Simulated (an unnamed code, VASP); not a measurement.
**SnO2: VASP beside the unnamed code**

```xyz
6
Lattice="2.8580 -2.8697 -0.1229 2.8580 2.8697 -0.1229 -2.6282 0.0000 5.3003" Properties=species:S:1:pos:R:3 pbc="T T T"
Sn    2.2009    0.7192    1.2022
Sn    0.8868   -0.7192    3.8523
O     3.6086   -0.7158    0.6479
O    -0.5208    0.7158    4.4066
O     0.7933   -0.7158    1.7564
O     2.2945    0.7158    3.2981
```

Alike in both runs: functional PBE; k mesh 4 × 4 × 4; occupations gaussian, width 0.1 eV; no spin polarisation.

The unnamed code relaxed the structure, and its values are those at the end. VASP's run is a single point on that final structure, the one shown.

```csv
,VASP,unnamed code
version,VASP 6.6.1,unnamed code
potentials or method,"VASP PAW PBE potentials, release 64 (Sn_d, O)","scalar-relativistic, plane waves, PAW"
plane-wave cutoff (eV),520,420
valence electrons in the cell,52,52
```

The unnamed code gave:

```
gap on the k mesh at the Fermi level (eV) : 1.32
least direct gap on the mesh (eV)         : 1.64
pressure (GPa)                            : 0.0
rms of the force components (eV/Å)        : 0.002
```

Problem. What did VASP give for the same quantities?

Solution. gap on the k mesh at the Fermi level (eV): 1.31; least direct gap on the mesh (eV): 1.63; pressure (GPa): 0.5; rms of the force components (eV/Å): 0.010.

Time and hardware:

- unnamed code: 63 s of wall time on 1 thread of an Intel Xeon at 2.5 GHz (Skylake/Cascade Lake), started by `dft run input.yaml --threads 1 --pin off --max-ram 2560MiB --backend cpu --events-out ev --progress --plain --runs-dir out`.

Each run was timed once on a host shared with other jobs, which can slow it. The unnamed code's time covers its whole relaxation, of 8 steps. The unnamed code was a development build.
